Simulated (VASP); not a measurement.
A run of VASP 6.6.1:

The input INCAR:

```
PREC = Accurate ; ENCUT = 400
EDIFF = 1E-6 ; ISMEAR = 0
SIGMA = 0.03 ; LREAL = False
LASPH = True ; NELM = 120
ALGO = Normal ; ISIF = 2
LWAVE = False ; LCHARG = False
LDIPOL = True ; IDIPOL = 3
DIPOL = 0.5 0.5 0.500 ; GGA = PS
IVDW = 13 ; NBANDS = 20
GGA_COMPAT = False ; NELMDL = -8
```

File KPOINTS:

```
regular mesh
0
Gamma
  12 12 1
```

The input POSCAR:

```
Te2Mo
1.0
    3.5200000000      0.0000000000      0.0000000000
   -1.7600000000      3.0484094213      0.0000000000
    0.0000000000      0.0000000000     17.6200000000
Te Mo
2 1
Direct
    0.6666670000      0.3333330000      0.3972758229
    0.6666670000      0.3333330000      0.6027241771
    0.3333330000      0.6666670000      0.5000000000
```

Potentials or basis: VASP PAW PBE potentials, release 64 (Te, Mo_sv).

Run with:

```sh
$ cat potpaw_PBE.64/Te/POTCAR potpaw_PBE.64/Mo_sv/POTCAR > POTCAR
$ mpirun -np 1 vasp_std > vasp.out
```

Hardware: 1 thread of Intel Xeon 8481C (shared host).

How long does it take, and how much memory?

Wall time 63 s on 1 thread of Intel Xeon 8481C, with other jobs on the host, peak memory 0.26 GiB. Counts: scf iterations 24, k points 19.
